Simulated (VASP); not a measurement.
Runs of VASP 6.6.1 on SnO2. The cell holds a slab with vacuum, 3 atoms: a = 3.062 Å, b = 3.062 Å, c = 28.886 Å, α = 90.00°, β = 90.00°, γ = 120.00°. 

| level | spin | k mesh | smearing | grid for exact exchange (PRECFOCK) | share of exact exchange | screening parameter | gap on the mesh (eV) | largest force (eV/Å) |
| --- | --- | --- | --- | --- | --- | --- | --- | --- |
| PBE | off | 9 × 9 × 1 | gaussian 0.01 eV | - | - | - | 0.64 | 0.72 |
| r2SCAN | off | 9 × 9 × 1 | gaussian 0.01 eV | - | - | - | (a) | 0.11 |
| PBE | non-collinear, zero start, SOC | 6 × 6 × 1 | fermi-dirac 0.02 eV | - | - | - | - | 0.72 |
| HSE06 | off | 6 × 6 × 1 | gaussian 0.01 eV | Normal | 0.25 | 0.2079 1/Å | 1.94 | 0.27 |

Alike in all rows: task single point; potentials or basis VASP PAW PBE potentials, release 64 (Sn_d, O); cell as given; cutoff (eV) 520.

Fill in the values left out.

(a) 1.02.

Caveats: some runs use coarse meshes; spin-orbit coupling is left out, which moves the levels of the heavy elements (at least some runs); the PAW data sets were made with another functional, which shifts forces and pressure a little (at least some runs); semilocal functionals underestimate gaps, and a narrow one can read as zero (at least some runs).

A k mesh can miss the band edges, and rows without SOC leave out spin-orbit coupling on Sn.

Wall times with 3 atoms in the input: PBE single point, 92 s; r2SCAN single point, 5.2 min; PBE single point with spin-orbit coupling, 7.6 min; HSE06 single point, 40 min. They ran on one MPI rank of Intel Xeon 8259CL or Intel Xeon Platinum 8259CL (Skylake/Cascade Lake). Launch command of the longest: `mpirun -np 1 vasp_std > vasp.out`. This isn't a like-for-like benchmark. The hosts were shared with other jobs.
